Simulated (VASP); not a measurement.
# CoRu (P1) in VASP: single point with PBE

Aim: the single point of CoRu with PBE.

Program: VASP 6.6.1. These are calculated values, not measurements. Logs are shortened: lines on timing, memory, paths and dates and some standing lists are left out, and cuts for length are marked.

## Step 1: The cell of the first run

The typed cell holds 2 atoms: a = 2.945 Å, b = 2.794 Å, c = 2.853 Å, α = 90.85°, β = 87.30°, γ = 90.20°.

## Step 2: Single point, PBE, collinear spin, ferromagnetic start

Input file INCAR:

```
SYSTEM = CoRu
ALGO     = Normal         ! electronic algorithm
EDIFF    = 1E-6           ! SCF threshold, eV
ENCUT    = 600            ! plane-wave cutoff, eV
GGA      = PE             ! functional
GGA_COMPAT= .FALSE.      
ISIF     = 2              ! what is computed and relaxed
ISMEAR   = -1             ! smearing method
ISPIN    = 2              ! spin polarisation
LASPH    = .TRUE.         ! aspherical terms in the spheres
LCHARG   = .FALSE.        ! write CHGCAR
LMAXMIX  = 4              ! l up to which the mixer works
LORBIT   = 11             ! projections on sites
LREAL    = .FALSE.        ! projectors in reciprocal space
LWAVE    = .FALSE.        ! write WAVECAR
MAGMOM   = 4 3            ! initial moments
NBANDS   = 22             ! bands
NELM     = 200            ! most SCF steps
PREC     = Accurate       ! precision mode
SIGMA    = 0.15           ! smearing width, eV
```

Input file KPOINTS:

```
k-points
0
G
  3 3 3
  0 0 0
```

Input file POSCAR:

```
CoRu
1.0
    2.9439050000     -0.0047110000      0.0682460000
   -0.0047110000      2.7937340000     -0.0208740000
    0.0682460000     -0.0208740000      2.8521110000
Ru Co
1 1
Direct
    0.0827630000      0.4431830000      0.4211870000
    0.5779340000      0.9963230000      0.9426750000
```

Potentials or basis: VASP PAW PBE potentials, release 64 (Ru_pv, Co).

Command:

```bash
$ cat potpaw_PBE.64/Ru_pv/POTCAR potpaw_PBE.64/Co/POTCAR > POTCAR
$ mpirun -np 1 vasp_std > vasp.out
```

OUTCAR:

```text
SYSTEM = CoRu
   EDIFF = 1E-6
   ENCUT = 600
   GGA = PE
   ISIF = 2
   ISMEAR = -1
   ISPIN = 2
   LASPH = .TRUE.
   LORBIT = 11
   LREAL = .FALSE.
   NELM = 200
   PREC = Accurate

 ion  position               nearest neighbor table
   1  0.083  0.443  0.421-   2 2.31   2 2.40   2 2.41   2 2.48   2 2.50   2 2.56   2 2.59   2 2.62

   2  0.578  0.996  0.943-   1 2.31   1 2.40   1 2.41   1 2.48   1 2.50   1 2.56   1 2.59   1 2.62

  LATTYP: Found a triclinic cell.
 ALAT       =     2.7938159532
 B/A-ratio  =     1.4186400700
 C/A-ratio  =     1.7536699314
 COS(alpha) =     0.0016981665
 COS(beta)  =     0.5767872038
 COS(gamma) =     0.6942283306

  Lattice vectors:

 A1 = (  -0.0047110000,   2.7937340000,  -0.0208740000)
 A2 = (   0.0635350000,   2.7728600000,   2.8312370000)
 A3 = (   2.8709480000,   2.8098970000,  -2.8047390000)

Analysis of symmetry for initial positions (statically):
=====================================================================
 Subroutine PRICEL returns:
 Original cell was already a primitive cell.

 Routine SETGRP: Setting up the symmetry group for a
 triclinic supercell.

 Subroutine GETGRP returns: Found  1 space group operations
 (whereof  1 operations were pure point group operations)
 out of a pool of  2 trial point group operations.

The static configuration has the point symmetry C_1 .

Analysis of symmetry for dynamics (positions and initial velocities):
=====================================================================
 Subroutine PRICEL returns:
 Original cell was already a primitive cell.

 Routine SETGRP: Setting up the symmetry group for a
 triclinic supercell.

 Subroutine GETGRP returns: Found  1 space group operations
 (whereof  1 operations were pure point group operations)
 out of a pool of  2 trial point group operations.

The dynamic configuration has the point symmetry C_1 .

Analysis of structural, dynamic, and magnetic symmetry:
=====================================================================
 Subroutine PRICEL returns:
 Original cell was already a primitive cell.

 Routine SETGRP: Setting up the symmetry group for a
 triclinic supercell.

 Subroutine GETGRP returns: Found  1 space group operations
 (whereof  1 operations were pure point group operations)
 out of a pool of  2 trial point group operations.

The overall configuration has the point symmetry C_1 .

 Subroutine INISYM returns: Found  1 space group operations
 (whereof  1 operations are pure point group operations),
 and found     1 'primitive' translations

----------------------------------------------------------------------------------------

                                     Primitive cell

  volume of cell :      23.4428

  direct lattice vectors                    reciprocal lattice vectors
     2.943905000 -0.004711000  0.068246000     0.339874138  0.000512384 -0.008128840
    -0.004711000  2.793734000 -0.020874000     0.000512384  0.357964232  0.002607604
     0.068246000 -0.020874000  2.852111000    -0.008128840  0.002607604  0.350831083

  length of vectors
     2.944699706  2.793815953  2.853003750     0.339971720  0.357974096  0.350934932

  position of ions in fractional coordinates (direct lattice)
     0.082763000  0.443183000  0.421187000
     0.577934000  0.996323000  0.942675000

  ion indices of the primitive-cell ions
   primitive index   ion index
                 1           1
                 2           2

----------------------------------------------------------------------------------------

 KPOINTS: k-points

Automatic generation of k-mesh.
 Grid dimensions read from file:
 generate k-points for:    3    3    3

 Generating k-lattice:

  Cartesian coordinates                     Fractional coordinates (reciprocal lattice)
     0.113291379  0.000170795 -0.002709613     0.333333333  0.000000000 -0.000000000
     0.000170795  0.119321411  0.000869201     0.000000000  0.333333333  0.000000000
    -0.002709613  0.000869201  0.116943694     0.000000000 -0.000000000  0.333333333

  Length of vectors
     0.113323907  0.119324699  0.116978311

  Shift w.r.t. Gamma in fractional coordinates (k-lattice)
     0.000000000  0.000000000  0.000000000

 Subroutine IBZKPT returns following result:
 ===========================================

 Found     14 irreducible k-points:

 Following reciprocal coordinates:
            Coordinates               Weight
  0.000000  0.000000  0.000000      1.000000
  0.333333 -0.000000  0.000000      2.000000
 -0.000000  0.333333 -0.000000      2.000000
  0.333333  0.333333  0.000000      2.000000
 -0.333333  0.333333 -0.000000      2.000000
  0.000000  0.000000  0.333333      2.000000
  0.333333  0.000000  0.333333      2.000000
 -0.333333  0.000000  0.333333      2.000000
 -0.000000  0.333333  0.333333      2.000000
  0.333333  0.333333  0.333333      2.000000
 -0.333333  0.333333  0.333333      2.000000
 -0.000000 -0.333333  0.333333      2.000000
  0.333333 -0.333333  0.333333      2.000000
 -0.333333 -0.333333  0.333333      2.000000
   k-points           NKPTS =     14   k-points in BZ     NKDIM =     14   number of bands    NBANDS=     22
   number of dos      NEDOS =    301   number of ions     NIONS =      2
   total plane-waves  NPLWV =  13824
   dimension x,y,z NGX =    24 NGY =   24 NGZ =   24
   dimension x,y,z NGXF=    48 NGYF=   48 NGZF=   48
   ions per type =               1   1
   NGX,Y,Z   is equivalent  to a cutoff of  13.55, 14.28, 13.98 a.u.
   NGXF,Y,Z  is equivalent  to a cutoff of  27.10, 28.56, 27.97 a.u.
 SYSTEM =  CoRu
   PREC   = accura    normal or accurate (medium, high low for compatibility)
   ISTART =      0    job   : 0-new  1-cont  2-samecut
   ICHARG =      2    charge: 1-file 2-atom 10-const
   ISPIN  =      2    spin polarized calculation?
   LNONCOLLINEAR =      F non collinear calculations
   LSORBIT =      F    spin-orbit coupling
   LASPH  =      T    aspherical Exc in radial PAW
   ENCUT  =  600.0 eV  44.10 Ry    6.64 a.u.   5.88  5.58  5.70*2*pi/ulx,y,z
   NELM   =    200;   NELMIN=  2; NELMDL= -5     # of ELM steps
   EDIFF  = 0.1E-05   stopping-criterion for ELM
   LREAL  =      F    real-space projection
   EDIFFG = 0.1E-04   stopping-criterion for IOM
   NSW    =      0    number of steps for IOM
   IBRION =     -1    ionic relax: 0-MD 1-quasi-New 2-CG
   NFREE  =      0    steps in history (QN), initial steepest desc. (CG)
   ISIF   =      2    stress and relaxation
   ISYM   =      2    0-nonsym 1-usesym 2-fastsym
   POTIM  = 0.5000    time-step for ionic-motion
   TEBEG  =    0.0;   TEEND  =   0.0 temperature during run
   PSTRESS=    0.0 pullay stress
   NELECT =      23.0000    total number of electrons
   NUPDOWN=      -1.0000    fix difference up-down
   EMIN   =  10.00;   EMAX   =-10.00  energy-range for DOS
   EFERMI =   0.00;   METHOD = LEGACY
   ISMEAR =    -1;   SIGMA  =   0.15  broadening in eV -4-tet -1-fermi 0-gaus
   EFERMI_NEDOS =   21; number of points for ismear=-14 and -15
   IALGO  =     38    algorithm
   IMIX   =      4    mixing-type and parameters
     AMIX     =   0.40;   BMIX     =  1.00
     AMIX_MAG =   1.60;   BMIX_MAG =  1.00
  volume/ion in A,a.u.               =      11.72        79.10
  Fermi-wavevector in a.u.,A,eV,Ry     =   1.626725  3.074065 36.004219  2.646235
  Thomas-Fermi vector in A             =   2.719637
   LORBIT       =     11    0 simple, 1 ext, 2 COOP (PROOUT), +10 PAW based schemes
   GGA     = PE    functional components
   LHFCALC =     F    Hartree Fock is set to
   AEXX    =    0.0000 exact exchange contribution
   IVDW    =     0    specifies the selected vdW correction
   LEPSILON=     F    determine dielectric tensor
   LRPA    =     F    only Hartree local field effects (RPA)
 spin polarized calculation
  energy-cutoff  :      600.00
  volume of cell :       23.44
 maximum number of plane-waves:       793
   NGX = 11   NGY = 11   NGZ = 11

 number of electron      23.0000001 magnetization       2.2020600

 Free energy of the ion-electron system (eV)
  ---------------------------------------------------
  ext. energy  EPLUGINS =         0.00000000
  ---------------------------------------------------
  free energy    TOTEN  =       -15.44289098 eV

  energy without entropy =      -15.18914694  energy(sigma->0) =      -15.31601896

 E-fermi :  12.3613     XC(G=0): -14.0550

 val. band max:       12.3458678434   @ k =   0.0000   0.0000   0.3333
 cond. band min:      12.3646312348   @ k =   0.3333   0.0000   0.3333
 fundamental gap:      0.0187633914
 Fermi energy:        12.3612780752

 spin component 1

 k-point     1 :       0.0000    0.0000    0.0000
  band No.  band energies     occupation
      1     -30.6745      1.00000
      2     -30.6010      1.00000
      3     -30.5501      1.00000
      4       3.6398      1.00000
      5       6.0534      1.00000
      6       6.2355      1.00000
[... 14 lines left out ...]
     21      32.4583      0.00000
     22      33.3541      0.00000

 k-point     2 :       0.3333   -0.0000    0.0000
  band No.  band energies     occupation
      1     -30.8497      1.00000
      2     -30.5979      1.00000
      3     -30.5388      1.00000
      4       5.6878      1.00000
      5       7.1406      1.00000
      6       7.2192      1.00000
[... 14 lines left out ...]
     21      33.1468      0.00000
     22      34.1508      0.00000
[... 258 lines left out ...]
      6       7.9373      1.00000
[... 14 lines left out ...]
     21      27.4746      0.00000
     22      32.7220      0.00000

 k-point    14 :      -0.3333   -0.3333    0.3333
  band No.  band energies     occupation
      1     -30.8250      1.00000
      2     -30.7973      1.00000
      3     -30.7745      1.00000
      4       7.2006      1.00000
      5       7.8071      1.00000
      6       7.8962      1.00000
[... 14 lines left out ...]
     21      27.5074      0.00000
     22      33.7724      0.00000
 Fermi energy:        12.3612780752

 spin component 2

 k-point     1 :       0.0000    0.0000    0.0000
  band No.  band energies     occupation
      1     -30.0402      1.00000
      2     -29.9801      1.00000
      3     -29.9620      1.00000
      4       3.8041      1.00000
      5       6.9376      1.00000
      6       7.0659      1.00000
[... 14 lines left out ...]
     21      32.5146      0.00000
     22      33.7611      0.00000

 k-point     2 :       0.3333   -0.0000    0.0000
  band No.  band energies     occupation
      1     -30.2067      1.00000
      2     -29.9844      1.00000
      3     -29.9543      1.00000
      4       5.8914      1.00000
      5       7.9800      1.00000
      6       8.0071      1.00000
[... 14 lines left out ...]
     21      33.4011      0.00000
     22      34.4101      0.00000
[... 273 lines left out ...]
     21      27.7948      0.00000
     22      33.0062      0.00000

 k-point    14 :      -0.3333   -0.3333    0.3333
  band No.  band energies     occupation
      1     -30.2316      1.00000
      2     -30.1932      1.00000
      3     -30.1326      1.00000
      4       7.5828      1.00000
      5       8.3551      1.00000
      6       8.4371      1.00000
[... 14 lines left out ...]
     21      27.8228      0.00000
     22      34.0539      0.00000

------------------------ aborting loop because EDIFF is reached ----------------------------------------

  FORCE on cell =-STRESS in cart. coord.  units (eV):
  Direction    XX          YY          ZZ          XY          YZ          ZX
  --------------------------------------------------------------------------------------
  -------------------------------------------------------------------------------------
  Total        4.1612819      3.9451964      4.0250597     -0.0721887      0.7774108     -1.6622953
  in kB      284.3990274    269.6308660    275.0890511     -4.9336721     53.1314348   -113.6080626
  external PRESSURE =     276.3729815 kB  Pullay stress =       0.0000000 kB

 VOLUME and BASIS-vectors are now :
 -----------------------------------------------------------------------------
  energy-cutoff  :      600.00
  volume of cell :       23.44
      direct lattice vectors                 reciprocal lattice vectors
     2.943905000 -0.004711000  0.068246000     0.339874138  0.000512384 -0.008128840
    -0.004711000  2.793734000 -0.020874000     0.000512384  0.357964232  0.002607604
     0.068246000 -0.020874000  2.852111000    -0.008128840  0.002607604  0.350831083

 POSITION                                       TOTAL-FORCE (eV/Angst)
 -----------------------------------------------------------------------------------
      0.27030      1.22895      1.19767        -0.292385      1.456182      0.720423
      1.76102      2.76106      2.70726         0.292385     -1.456182     -0.720423
 -----------------------------------------------------------------------------------
    total drift:                               -0.000075     -0.000104     -0.000163

  FREE ENERGIE OF THE ION-ELECTRON SYSTEM (eV)
  ---------------------------------------------------
  free  energy   TOTEN  =       -15.4428909783 eV

  energy  without entropy=      -15.1891469405  energy(sigma->0) =      -15.31601896

 total charge

# of ion       s       p       d       tot
------------------------------------------
    1        0.422   6.337   5.978  12.737
    2        0.546   0.617   7.267   8.430
--------------------------------------------------
tot          0.968   6.954  13.245  21.167

 magnetization (x)

# of ion       s       p       d       tot
------------------------------------------
    1       -0.006  -0.004   0.766   0.756
    2        0.008   0.002   1.411   1.421
--------------------------------------------------
tot          0.002  -0.002   2.177   2.177
```

Run time: 24 s. Hardware: 1 thread of Intel Xeon (Emerald Rapids), shared host; peak memory 0.15 GiB.

Results:

```
Free energy                                           : -15.4429 eV
Pressure                                              : 27.6 GPa
Largest force                                         : 1.651 eV/Å
Net moment                                            : 2.20 μB per cell
Site moments                                          : Ru +0.76; Co +1.42 μB
Valence electrons inside the program's atomic spheres : Ru 12.74; Co 8.43
```

Forces in eV/Å, atoms in the order of the input:
```
Ru  -0.292  1.456  0.720
Co   0.292 -1.456 -0.720
```

Levels at points of the mesh, in eV from the Fermi level:
Spin up:
| k point | band 9 | band 10 | band 11 | band 12 | band 13 | band 14 | band 15 | band 16 | band 17 | band 18 |
| --- | --- | --- | --- | --- | --- | --- | --- | --- | --- | --- |
| (0.00, 0.00, 0.00) | -2.56 | -1.56 | -1.07 | 0.57 | 0.90 | 1.09 | 8.81 | 9.95 | 10.19 | 10.86 |
Spin down:
| k point | band 7 | band 8 | band 9 | band 10 | band 11 | band 12 | band 13 | band 14 |
| --- | --- | --- | --- | --- | --- | --- | --- | --- |
| (0.00, 0.00, 0.00) | -2.51 | -2.18 | -1.59 | -0.04 | 0.54 | 1.31 | 1.66 | 1.85 |

Caveat: the k points lie up to 0.75 Å⁻¹ apart; an empty level that is flat over the whole mesh can mark a ghost state of the potentials, or a narrow d or f band; forces of over 1 eV/Å act on the atoms, so gaps and moduli don't describe the material at rest.
